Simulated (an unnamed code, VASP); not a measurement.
One calculation of Ba, two programs

```xyz
2
Lattice="4.5117 0.0000 0.0000 -2.2558 3.9072 0.0000 0.0000 0.0000 7.4964" Properties=species:S:1:pos:R:3 pbc="T T T"
Ba    0.0000    2.6048    1.8741
Ba    2.2558    1.3024    5.6223
```

Alike in both runs: functional r2SCAN; k mesh 12 × 12 × 6; occupations gaussian, width 0.1 eV; no spin polarisation.

The unnamed code relaxed the structure, and its values are those at the end. VASP's run is a single point on that final structure, the one shown.

|  | VASP | unnamed code |
| --- | --- | --- |
| version | VASP 6.6.1 | unnamed code |
| potentials or method | VASP PAW PBE potentials, release 64 (Ba_sv) | scalar-relativistic, plane waves, PAW |
| plane-wave cutoff (eV) | 520 | 500 |
| valence electrons in the cell | 20 | 20 |

|  | VASP | unnamed code | unnamed code less VASP |
| --- | --- | --- | --- |
| gap on the k mesh at the Fermi level (eV) | none | none | - |
| pressure (GPa) | 0.1 | 0.0 | -0.04 |

VASP's potentials were made for PBE, not for r2SCAN. A gap of «none» marks a metal or a gap that the smearing closes.

Neither program's run includes spin-orbit coupling.

Run times:

- unnamed code: 40 s of wall time on 1 thread of an Arm Neoverse V2, started by `dft run input.yaml --threads 1 --pin off --max-ram 2560MiB --backend cpu --events-out ev --progress --plain --runs-dir out`.

Each time is that of a single run on a host shared with other jobs, which can slow it. The unnamed code's time covers its whole relaxation, of 2 steps. The unnamed code was a development build.
